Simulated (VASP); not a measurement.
Crystal: MgCd2O3.

```
Mg Cd O
1.0
     5.09428    0.00000    0.00000
    -2.54714    4.41178    0.00000
     0.00000    0.00000    3.89277
Mg Cd O
1 2 3
Direct
  0.00000 0.00000 0.00000
  0.33333 0.66667 0.00000
  0.66667 0.33333 0.00000
  0.00000 0.50000 0.50000
  0.50000 0.50000 0.50000
  0.50000 0.00000 0.50000
```

The cell was generated, and may not be a known phase.

| Quantity | Value |
| --- | --- |
| Program | VASP 6.6.1 |
| Task | relaxation of cell and atoms |
| Functional | PBE |
| Potentials or basis | VASP PAW PBE potentials, release 64 (Mg, Cd, O) |
| Cutoff | 600 eV |
| k mesh | 3 × 3 × 3 |
| Occupations | gaussian, width 0.15 eV |
| Spin | no spin polarisation |

At the start: pressure 0.2 GPa; volume 14.58 Å³/atom.

Question: How do energy, volume and symmetry change on relaxing?

Answer: Over 6 steps the energy falls by 528.0 meV/atom and the volume is 15.37 Å³/atom (+5.4 %); space group P6/mmm (No. 191, to 0.1 Å) before and after.

The path:
```
step  energy change (eV)  largest force (eV/Å)  pressure (GPa)  volume (Å³)
   1              0.0000                0.0000            0.25        87.49
   2             -2.4428                0.0000            2.07        86.75
   3             -2.9538                0.0000            6.10        85.66
   4             -2.9857                0.0000            8.56        84.98
   5             -3.1264                0.0000           -3.54        96.03
   6             -3.1682                0.0000           -0.15        92.20
```

Final structure:
```
Mg Cd O
1.0
     5.82949    0.00000    0.00000
    -2.91475    5.04849    0.00000
     0.00000    0.00000    3.13284
Mg Cd O
1 2 3
Direct
  0.00000 0.00000 0.00000
  0.33333 0.66667 0.00000
  0.66667 0.33333 0.00000
  0.00000 0.50000 0.50000
  0.50000 0.50000 0.50000
  0.50000 0.00000 0.50000
```

Caveat: the k points lie up to 0.67 Å⁻¹ apart in the final cell; a cell axis changed by over 15 % at a fixed basis, so the end point is rough.

Cost: the PBE cell relaxation behind this (6 atoms in its input) took 1.7 min of wall time on one MPI rank of Intel Xeon 8481C. Command: `mpirun -np 1 vasp_std > vasp.out`. The host was shared with other jobs, which can slow a run.
